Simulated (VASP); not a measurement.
A run of VASP 6.6.1 is set up as follows.

File INCAR:

```
ALGO = Fast
EDIFF = 1E-6
ENCUT = 520
GGA = PE
ISIF = 2
ISMEAR = 0
LASPH = T
LCHARG = F
LREAL = F
LWAVE = F
NBANDS = 16
NELM = 80
PREC = Accurate
SIGMA = 0.05
```

Contents of KPOINTS:

```
k-points
0
Gamma
  8 8 8
```

Contents of POSCAR:

```
HfMg3
1.0
    4.4351854621      0.0000000000      0.0000000000
    0.0000000000      4.4351854621      0.0000000000
    0.0000000000      0.0000000000      4.4351854621
Hf Mg
1 3
Direct
    0.0000000000      0.0000000000      0.0000000000
    0.0000000000      0.5000000000      0.5000000000
    0.5000000000      0.5000000000      0.0000000000
    0.5270563657      0.0000000000      0.5000000000
```

Potentials or basis: VASP PAW PBE potentials, release 64 (Hf_pv, Mg).

Launch:

```console
$ cat potpaw_PBE.64/Hf_pv/POTCAR potpaw_PBE.64/Mg/POTCAR > POTCAR
$ mpirun -np 1 vasp_std > vasp.out
```

Question: What does it give for the pressure?

Answer: 0.0 GPa.

Question: What does it give for the largest force?

Answer: 0.532 eV/Å.

Question: Predict the band gap on the k mesh.

Answer: Zero (band 8 reaches 3.67 eV, above the bottom of band 9 at 2.24 eV).

Forces in eV/Å, atoms in the order of the input:
```
Hf   0.336  0.000  0.000
Mg   0.169  0.000  0.000
Mg   0.027  0.000  0.000
Mg  -0.532  0.000  0.000
```

Caveat: the cell differs from its parent crystal (atom 4 (Mg) moved 0.12 Å along x); spin-orbit coupling is left out, which moves the levels of the heavy elements.

Run time: the PBE single point behind this (4 atoms in its input) took 2 min on one MPI rank of Intel Xeon Platinum 8124M (Skylake/Cascade Lake). The host was shared, so the time is rough.
